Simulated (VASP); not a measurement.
Set up this calculation in VASP 6.6.1, as the native input.

```
Task                   : single point
Functional             : PBE
Potentials or basis    : VASP PAW PBE potentials, release 64 (Cu, Se, Ga_d)
Cutoff                 : 520 eV
k mesh                 : 6 × 6 × 4
Occupations            : fermi-dirac, width 0.02 eV
Spin                   : no spin polarisation
Dipole correction      : no
Further INCAR settings : ALGO = Normal; EDIFF = 1e-07; NBANDS = 26
```

The structure of GaCuSe2 lies in POSCAR:

```
GaCuSe2
1.0
    3.7295715113      0.0000000000      0.0000000000
    0.0000000000      3.7295715113      0.0000000000
    0.0000000000      0.0000000000      5.2545561345
Cu Se Ga
1 2 1
Direct
    0.0000000000      0.0000000000      0.0000000000
    0.0000000000      0.0000000000      0.5000000000
    0.5000000000      0.5000000000      0.0000000000
    0.5000000000      0.5000000000      0.5000000000
```

The input as run:

INCAR

```
SYSTEM = GaCuSe2
ALGO     = Normal         ! electronic algorithm
EDIFF    = 1E-7           ! SCF threshold, eV
ENCUT    = 520            ! plane-wave cutoff, eV
GGA      = PE             ! functional
ISIF     = 2              ! what is computed and relaxed
ISMEAR   = -1             ! smearing method
LASPH    = .TRUE.         ! aspherical terms in the spheres
LCHARG   = .TRUE.         ! write CHGCAR
LELF     = .TRUE.         ! ELF
LREAL    = .FALSE.        ! projectors in reciprocal space
LVHAR    = .TRUE.       
LWAVE    = .FALSE.        ! write WAVECAR
NBANDS   = 26             ! bands
NELM     = 60             ! most SCF steps
PREC     = Accurate       ! precision mode
SIGMA    = 0.02           ! smearing width, eV
```

KPOINTS

```
k-points
0
G
  6 6 4
  0 0 0
```

Potentials or basis: VASP PAW PBE potentials, release 64 (Cu, Se, Ga_d).

Launch:

```bash
$ cat potpaw_PBE.64/Cu/POTCAR potpaw_PBE.64/Se/POTCAR potpaw_PBE.64/Ga_d/POTCAR > POTCAR
$ mpirun -np 1 vasp_std > vasp.out
```

Results of the run:

| Property | Result |
| --- | --- |
| Pressure | 2.4 GPa |
| Band gap on the k mesh | zero (bands 18 and 19 overlap by 2.66 eV) |

Run time: 71 s on 1 thread of Intel(R) Xeon(R) Platinum 8259CL CPU @ 2.50GHz (Skylake/Cascade Lake) (shared host), peak memory 0.21 GiB.
